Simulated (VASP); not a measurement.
# Mo (Im-3m) in VASP: settings compared, part 2 of 3

VASP 6.6.1. Earlier steps stand in the parts before.

## (3) Electric field gradients, LDA

This run uses another cell than the first one, of 15.78 Å³/atom.

File INCAR:

```
SYSTEM = Mo
ALGO = Normal
EDIFF = 1E-8
ENCUT = 400
GGA = CA
GGA_COMPAT = .FALSE.
ISIF = 2
ISMEAR = -1
LASPH = .TRUE.
LCHARG = .FALSE.
LEFG = .TRUE.
LREAL = .FALSE.
LWAVE = .FALSE.
NBANDS = 13
NELM = 120
PREC = Accurate
SIGMA = 0.03
```

File KPOINTS:

```
k-points
0
G
  16 16 16
  0 0 0
```

File POSCAR:

```
Mo
1.0
   -1.5800313575      1.5800313575      1.5800313575
    1.5800313575     -1.5800313575      1.5800313575
    1.5800313575      1.5800313575     -1.5800313575
Mo
1
Direct
    0.0000000000      0.0000000000      0.0000000000
```

Potentials or basis: VASP PAW LDA potentials, release 64 (Mo_sv).

Command:

```sh
$ cat potpaw_LDA.64/Mo_sv/POTCAR > POTCAR
$ mpirun -np 1 vasp_std > vasp.out
```

OUTCAR:

```text
SYSTEM = Mo
   EDIFF = 1E-8
   ENCUT = 400
   GGA = CA
   ISIF = 2
   ISMEAR = -1
   LASPH = .TRUE.
   LREAL = .FALSE.
   NELM = 120
   PREC = Accurate

 ion  position               nearest neighbor table
   1  0.000  0.000  0.000-

  LATTYP: Found a body centered cubic cell.
 ALAT       =     3.1600627150

  Lattice vectors:

 A1 = (  -1.5800313575,   1.5800313575,   1.5800313575)
 A2 = (   1.5800313575,  -1.5800313575,   1.5800313575)
 A3 = (   1.5800313575,   1.5800313575,  -1.5800313575)

Analysis of symmetry for initial positions (statically):
=====================================================================
 Subroutine PRICEL returns:
 Original cell was already a primitive cell.

 Routine SETGRP: Setting up the symmetry group for a
 body centered cubic supercell.

 Subroutine GETGRP returns: Found 48 space group operations
 (whereof 48 operations were pure point group operations)
 out of a pool of 48 trial point group operations.

The static configuration has the point symmetry O_h .

Analysis of symmetry for dynamics (positions and initial velocities):
=====================================================================
 Subroutine PRICEL returns:
 Original cell was already a primitive cell.

 Routine SETGRP: Setting up the symmetry group for a
 body centered cubic supercell.

 Subroutine GETGRP returns: Found 48 space group operations
 (whereof 48 operations were pure point group operations)
 out of a pool of 48 trial point group operations.

The dynamic configuration has the point symmetry O_h .

 Subroutine INISYM returns: Found 48 space group operations
 (whereof 48 operations are pure point group operations),
 and found     1 'primitive' translations

----------------------------------------------------------------------------------------

                                     Primitive cell

  volume of cell :      15.7782

  direct lattice vectors                    reciprocal lattice vectors
    -1.580031358  1.580031358  1.580031358     0.000000000  0.316449416  0.316449416
     1.580031358 -1.580031358  1.580031358     0.316449416  0.000000000  0.316449416
     1.580031358  1.580031358 -1.580031358     0.316449416  0.316449416  0.000000000

  length of vectors
     2.736694589  2.736694589  2.736694589     0.447527056  0.447527056  0.447527056

  position of ions in fractional coordinates (direct lattice)
     0.000000000  0.000000000  0.000000000

  ion indices of the primitive-cell ions
   primitive index   ion index
                 1           1

----------------------------------------------------------------------------------------

 KPOINTS: k-points

Automatic generation of k-mesh.
 Grid dimensions read from file:
 generate k-points for:   16   16   16

 Generating k-lattice:

  Cartesian coordinates                     Fractional coordinates (reciprocal lattice)
     0.000000000  0.019778088  0.019778088     0.062500000  0.000000000  0.000000000
[... 73 lines left out ...]
   EFERMI =   0.00;   METHOD = LEGACY
   ISMEAR =    -1;   SIGMA  =   0.03  broadening in eV -4-tet -1-fermi 0-gaus
   EFERMI_NEDOS =   21; number of points for ismear=-14 and -15
   IALGO  =     38    algorithm
   IMIX   =      4    mixing-type and parameters
     AMIX     =   0.40;   BMIX     =  1.00
     AMIX_MAG =   1.60;   BMIX_MAG =  1.00
  volume/ion in A,a.u.               =      15.78       106.48
  Fermi-wavevector in a.u.,A,eV,Ry     =   1.573132  2.972788 33.670936  2.474744
  Thomas-Fermi vector in A             =   2.674462
   LORBIT       =      0    0 simple, 1 ext, 2 COOP (PROOUT), +10 PAW based schemes
   GGA     = CA    functional components
   LHFCALC =     F    Hartree Fock is set to
   AEXX    =    0.0000 exact exchange contribution
   IVDW    =     0    specifies the selected vdW correction
   LEPSILON=     F    determine dielectric tensor
   LRPA    =     F    only Hartree local field effects (RPA)
 non-spin polarized calculation
  energy-cutoff  :      400.00
  volume of cell :       15.78
 maximum number of plane-waves:       321
 NGX is ok and might be reduce to    18
   NGX =  9   NGY =  9   NGZ =  9

 number of electron      14.0000004 magnetization

 Free energy of the ion-electron system (eV)
  ---------------------------------------------------
  ext. energy  EPLUGINS =         0.00000000
  ---------------------------------------------------
  free energy    TOTEN  =       -12.11192532 eV

  energy without entropy =      -12.11075690  energy(sigma->0) =      -12.11134111

 E-fermi :  12.3207     XC(G=0): -13.5507

 val. band max:       12.3019724997   @ k =  -0.1875   0.1875   0.0625
 cond. band min:      12.3226217781   @ k =   0.3750   0.0000   0.0000
 fundamental gap:      0.0206492785
 Fermi energy:        12.3207465660

 k-point     1 :       0.0000    0.0000    0.0000
  band No.  band energies     occupation
      1     -48.6081      2.00000
      2     -22.0740      2.00000
      3     -22.0740      2.00000
      4     -22.0740      2.00000
      5       5.1162      2.00000
      6      10.9635      2.00000
      7      10.9635      2.00000
      8      10.9635      2.00000
      9      13.9261      0.00000
     10      13.9261      0.00000
     11      27.1277      0.00000
     12      27.1277      0.00000
     13      27.1277      0.00000
[... 354 lines left out ...]
  band No.  band energies     occupation
      1     -48.3772      2.00000
      2     -23.1569      2.00000
      3     -22.5221      2.00000
      4     -22.1929      2.00000
      5       8.1706      2.00000
      6       9.4301      2.00000
      7      10.5287      2.00000
      8      13.3780      0.00000
      9      14.6768      0.00000
     10      16.9109      0.00000
     11      25.4333      0.00000
     12      26.9448      0.00000
     13      29.7404      0.00000

 [... further k-points ...]

------------------------ aborting loop because EDIFF is reached ----------------------------------------

  FORCE on cell =-STRESS in cart. coord.  units (eV):
  Direction    XX          YY          ZZ          XY          YZ          ZX
  --------------------------------------------------------------------------------------
  -------------------------------------------------------------------------------------
  Total       -1.1964165     -1.1964165     -1.1964165     -0.0000000     -0.0000000      0.0000000
  in kB     -121.4886931   -121.4886931   -121.4886931     -0.0000000     -0.0000000      0.0000000
  external PRESSURE =    -121.4886931 kB  Pullay stress =       0.0000000 kB

 VOLUME and BASIS-vectors are now :
 -----------------------------------------------------------------------------
  energy-cutoff  :      400.00
  volume of cell :       15.78
      direct lattice vectors                 reciprocal lattice vectors
    -1.580031358  1.580031358  1.580031358     0.000000000  0.316449416  0.316449416
     1.580031358 -1.580031358  1.580031358     0.316449416  0.000000000  0.316449416
     1.580031358  1.580031358 -1.580031358     0.316449416  0.316449416  0.000000000

 POSITION                                       TOTAL-FORCE (eV/Angst)
 -----------------------------------------------------------------------------------
      0.00000      0.00000      0.00000         0.000000      0.000000      0.000000
 -----------------------------------------------------------------------------------
    total drift:                                0.000000     -0.000000      0.000000

  FREE ENERGIE OF THE ION-ELECTRON SYSTEM (eV)
  ---------------------------------------------------
  free  energy   TOTEN  =       -12.1119253207 eV

  energy  without entropy=      -12.1107568988  energy(sigma->0) =      -12.11134111

 Electric field gradients (V/A^2)
---------------------------------------------------------------------
 ion       V_xx      V_yy      V_zz      V_xy      V_xz      V_yz
---------------------------------------------------------------------
   1       0.000    -0.000    -0.000    -0.002    -0.002    -0.002
---------------------------------------------------------------------

 Electric field gradients after diagonalization (V/A^2)
 (convention: |V_zz| > |V_xx| > |V_yy|)
----------------------------------------------------------------------
 ion       V_xx      V_yy      V_zz     asymmetry (V_yy - V_xx)/ V_zz
----------------------------------------------------------------------
   1       0.002     0.002    -0.004       0.000
----------------------------------------------------------------------

           NMR quadrupolar parameters

 Cq : quadrupolar parameter    Cq=e*Q*V_zz/h
 eta: asymmetry parameters     (V_yy - V_xx)/ V_zz
 Q  : nuclear electric quadrupole moment in mb (millibarn)
----------------------------------------------------------------------
 ion       Cq(MHz)       eta       Q (mb)
----------------------------------------------------------------------
   1      -0.000       0.000       1.000
----------------------------------------------------------------------
```

It took 6.7 s on 1 thread of Intel Xeon 6975P-C (Granite Rapids), shared host; peak memory 0.12 GiB.

Results:

```
Free energy                             : -12.1119 eV
Pressure                                : -12.1 GPa
Band gap on the k mesh                  : zero (bands 7 and 8 overlap by 5.31 eV)
Largest electric field gradient by atom : under 0.05 V/Å² on every atom
```

Caveat: the cell stands under tension.

## (4) Electric field gradients, PBEsol

This run uses another cell than the first one, of 15.78 Å³/atom.

File INCAR:

```
PREC = Accurate ; ENCUT = 400
EDIFF = 1E-8 ; ISMEAR = -1
SIGMA = 0.03 ; LREAL = False
LASPH = True ; NELM = 120
ALGO = Normal ; ISIF = 2
LWAVE = False ; LCHARG = False
GGA = PS ; LEFG = True
NBANDS = 13 ; GGA_COMPAT = False
```

File KPOINTS:

```
Automatic mesh
0
Gamma
  16 16 16
```

POSCAR is that of step 3.

Potentials or basis: VASP PAW PBE potentials, release 64 (Mo_sv).

Command:

```sh
$ cat potpaw_PBE.64/Mo_sv/POTCAR > POTCAR
$ mpirun -np 1 vasp_std > vasp.out
```

OUTCAR:

```text
PREC = Accurate
   ENCUT = 400
   EDIFF = 1E-8
   ISMEAR = -1
   LREAL = False
   LASPH = True
   NELM = 120
   ISIF = 2
   GGA = PS

 ion  position               nearest neighbor table
   1  0.000  0.000  0.000-

  LATTYP: Found a body centered cubic cell.
 ALAT       =     3.1600627150

  Lattice vectors:

 A1 = (  -1.5800313575,   1.5800313575,   1.5800313575)
[... 591 lines left out ...]
    total drift:                                0.000000      0.000000      0.000000

  FREE ENERGIE OF THE ION-ELECTRON SYSTEM (eV)
  ---------------------------------------------------
  free  energy   TOTEN  =       -11.7734029505 eV

  energy  without entropy=      -11.7722244552  energy(sigma->0) =      -11.77281370

 Electric field gradients (V/A^2)
---------------------------------------------------------------------
 ion       V_xx      V_yy      V_zz      V_xy      V_xz      V_yz
---------------------------------------------------------------------
   1      -0.000    -0.000    -0.000    -0.002    -0.002    -0.002
---------------------------------------------------------------------

 Electric field gradients after diagonalization (V/A^2)
 (convention: |V_zz| > |V_xx| > |V_yy|)
----------------------------------------------------------------------
 ion       V_xx      V_yy      V_zz     asymmetry (V_yy - V_xx)/ V_zz
----------------------------------------------------------------------
   1       0.002     0.002    -0.003       0.000
----------------------------------------------------------------------

           NMR quadrupolar parameters

 Cq : quadrupolar parameter    Cq=e*Q*V_zz/h
 eta: asymmetry parameters     (V_yy - V_xx)/ V_zz
 Q  : nuclear electric quadrupole moment in mb (millibarn)
----------------------------------------------------------------------
 ion       Cq(MHz)       eta       Q (mb)
----------------------------------------------------------------------
   1      -0.000       0.000       1.000
----------------------------------------------------------------------
```

OSZICAR:

```text
N       E                     dE             d eps       ncg     rms          rms(c)
DAV:   1     0.718420758160E+02    0.71842E+02   -0.68896E+03  3834   0.911E+02
DAV:   2    -0.116560367410E+02   -0.83498E+02   -0.80455E+02  4430   0.272E+02
DAV:   3    -0.125546489751E+02   -0.89861E+00   -0.89701E+00  4110   0.279E+01
DAV:   4    -0.125565763573E+02   -0.19274E-02   -0.19273E-02  4315   0.157E+00
DAV:   5    -0.125565867496E+02   -0.10392E-04   -0.10393E-04  4170   0.103E-01    0.155E+01
DAV:   6    -0.118728425596E+02    0.68374E+00   -0.82237E-01  3850   0.110E+01    0.400E+00
DAV:   7    -0.117792872163E+02    0.93555E-01   -0.14999E-01  4230   0.444E+00    0.102E+00
DAV:   8    -0.117734585197E+02    0.58287E-02   -0.43707E-03  3860   0.819E-01    0.194E-01
DAV:   9    -0.117733978560E+02    0.60664E-04   -0.12446E-04  4405   0.132E-01    0.759E-02
DAV:  10    -0.117734028480E+02   -0.49921E-05   -0.10612E-05  3920   0.382E-02    0.214E-03
DAV:  11    -0.117734030127E+02   -0.16464E-06   -0.14781E-07  4405   0.416E-03    0.952E-04
DAV:  12    -0.117734029421E+02    0.70560E-07   -0.35827E-09  2435   0.657E-04    0.926E-05
DAV:  13    -0.117734029505E+02   -0.83887E-08   -0.14739E-10  2060   0.149E-04
   1 F= -.11773403E+02 E0= -.11772814E+02  d E =-.117850E-02
```

stdout:

```text
POSCAR found type information on POSCAR Mo
 POSCAR found :  1 types and       1 ions
 scaLAPACK will be used
 -----------------------------------------------------------------------------
|                                                                             |
|                                                                             |
|     You enforced a specific xc type in the INCAR file but a different       |
|     I HOPE YOU KNOW WHAT YOU ARE DOING!                                     |
|                                                                             |
 -----------------------------------------------------------------------------

 LDA part: xc-table for (Slater+PW92), standard interpolation
 POSCAR, INCAR and KPOINTS ok, starting setup
 FFT: planning ... GRIDC
 FFT: planning ... GRID_SOFT
 FFT: planning ... GRID
 WAVECAR not read
 entering main loop
ion   1
```

Wall time 7.3 s (1 thread of Intel Xeon 6975P-C (Granite Rapids), shared host); peak memory 0.13 GiB.

What came out:

* Free energy: -11.7734 eV
* Pressure: -8.2 GPa
* Band gap on the k mesh: zero (bands 7 and 8 overlap by 5.31 eV)
* Largest electric field gradient by atom: under 0.05 V/Å² on every atom

Levels at points of the mesh, in eV from the Fermi level:
```
           k point  band 3  band 4  band 5  band 6  band 7  band 8  band 9  band 10  band 11  band 12
(0.00, 0.00, 0.00)  -34.49  -34.49   -7.25   -1.34   -1.34   -1.34    1.64     1.64    14.80    14.80
(0.50, 0.00, 0.00)  -34.93  -34.50   -5.29   -3.36    1.57    1.67    2.29     4.73    11.50    11.92
(0.50, 0.50, 0.50)  -35.43  -35.43   -5.39   -5.39    3.97    3.97    3.97     8.95     8.95     8.95
```

Caveat: the cell stands under tension; the PAW data sets were made with another functional, which shifts forces and pressure a little.

(Part 2 of 3 ends here.)

The gap in the log of VASP goes by the Fermi energy; the results here count the filled bands.